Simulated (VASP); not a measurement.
Here is a VASP 6.6.1 calculation.

File INCAR:

```
PREC = Accurate
ENCUT = 520
EDIFF = 1E-7
ISMEAR = -1
SIGMA = 0.02
LREAL = F
LASPH = T
NELM = 60
ALGO = Normal
ISIF = 2
LWAVE = F
LCHARG = F
GGA = PE
NBANDS = 26
```

KPOINTS

```
regular mesh
0
Gamma
  10 10 10
```

Contents of POSCAR:

```
ZnSnN2
1.0
    1.6065457268      0.9539343940      5.1498174722
   -1.5608286161      0.8747500354      5.1498174722
   -0.0457171107     -1.8286844295      5.1498174722
Zn Sn N
1 1 2
Direct
    1.0000000000      0.0000000000      0.0000000000
    0.5000000000      0.5000000000      0.5000000000
    0.2392461372      0.2534518085      0.2466852745
    0.7607538628      0.7465481915      0.7533147255
```

Potentials or basis: VASP PAW PBE potentials, release 64 (Zn, Sn_d, N).

Run with:

```bash
$ cat potpaw_PBE.64/Zn/POTCAR potpaw_PBE.64/Sn_d/POTCAR potpaw_PBE.64/N/POTCAR > POTCAR
$ mpirun -np 1 vasp_std > vasp.out
```

(1) Predict the largest force.

(2) What does it give for the band gap on the k mesh?

(3) Predict the pressure.

Results:

(1) 0.190 eV/Å.

(2) 0.54 eV (least direct gap 0.65 eV).

(3) 7.3 GPa.

Caveat: the cell differs from its parent crystal (shear xy strain +5.0%); the cell stands under pressure; spin-orbit coupling is left out, which moves the levels of the heavy elements.

The PBE single point behind this (4 atoms in its input) took 25 min (wall time) on one MPI rank of Intel Xeon Platinum 8488C (Sapphire Rapids). The host was shared, so the time is rough.
